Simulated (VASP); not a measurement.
## NaLaMnMoO6: single point with r2SCAN0

NaLaMnMoO6:

```
Na La Mn Mo O
1.0
     4.72242   -2.73688    0.00204
     4.72242    2.73688    0.00204
    -3.17796    0.00000    4.47000
Na La Mn Mo O
1 1 1 1 6
Direct
  0.25021 0.25021 0.74459
  0.75117 0.75117 0.25707
  0.49918 0.49918 0.49917
  0.00110 0.00110 0.00114
  0.28503 0.78106 0.28520
  0.78106 0.28503 0.28520
  0.25187 0.25187 0.18775
  0.74777 0.74777 0.81124
  0.21883 0.71407 0.71525
  0.71407 0.21883 0.71525
```

| Property | Result |
| --- | --- |
| Program | VASP 6.6.1 |
| Task | single point |
| Functional | r2SCAN0 |
| Potentials or basis | VASP PAW PBE potentials, release 64 (Na_pv, La, Mn_pv, Mo_sv, O) |
| Cutoff | 520 eV |
| k mesh | 3 × 3 × 3 |
| Occupations | fermi-dirac, width 0.05 eV |
| Spin | collinear spin, ferromagnetic start |
| Starting moments | [0.0, 0.0, 4.0, 1.0, 0.0, 0.0, 0.0, 0.0, 0.0, 0.0] μB |
| Dipole correction | no |
| Grid for exact exchange (PRECFOCK) | Fast |
| Further INCAR settings | ALGO = Normal; EDIFF = 1e-06; NBANDS = 56 |
| Share of exact exchange | 0.25 |

| Property | Result |
| --- | --- |
| Pressure | -5.1 GPa |
| Largest force | 0.771 eV/Å |
| Net moment | 1.67 μB per cell |
| Site moments | Na -0.00; La -0.02; Mn +3.15; Mo -1.28; O -0.01, -0.02 (each value once) μB |
| Valence electrons inside the program's atomic spheres | Na 6.02; La 8.37; Mn 11.50; Mo 12.25; O 5.09, 5.10 (each value once) |

Forces on the atoms (eV/Å):
```
Na   0.015  0.000 -0.001
La  -0.035  0.000 -0.068
Mn   0.003  0.000  0.061
Mo  -0.014  0.000  0.012
O   -0.265 -0.379  0.309
O   -0.265  0.379  0.309
O    0.542  0.000  0.549
O   -0.514  0.000 -0.441
O    0.267 -0.316 -0.365
O    0.267  0.316 -0.365
```

Stress tensor (GPa, compression positive):
```
-4.90  0.00 -0.39
 0.00 -5.53  0.00
-0.39  0.00 -4.87
```

Levels at points of the mesh, in eV from the Fermi level:
Spin up:
```
           k point  band 37  band 38  band 39  band 40  band 41  band 42  band 43  band 44  band 45  band 46
(0.00, 0.00, 0.00)    -4.29    -4.20    -4.17    -4.13    -3.99    -1.27    -1.25     2.53     2.65     2.80
```
Spin down:
```csv
k point,band 36,band 37,band 38,band 39,band 40,band 41,band 42,band 43
"(0.00, 0.00, 0.00)",-4.17,-4.11,-3.94,-1.79,-1.61,-1.39,2.44,2.63
```

Run time: 78 min on 8 MPI ranks on Intel(R) Xeon(R) Platinum 8488C (Sapphire Rapids) (shared host), peak memory 0.52 GiB a rank.

Caveat: the k points lie up to 0.47 Å⁻¹ apart; the PAW data sets were made with another functional, which shifts forces and pressure a little; spin-orbit coupling is left out, which moves the levels of the heavy elements; a cell with one magnetic atom can't hold antiferromagnetic order, which such compounds often take.
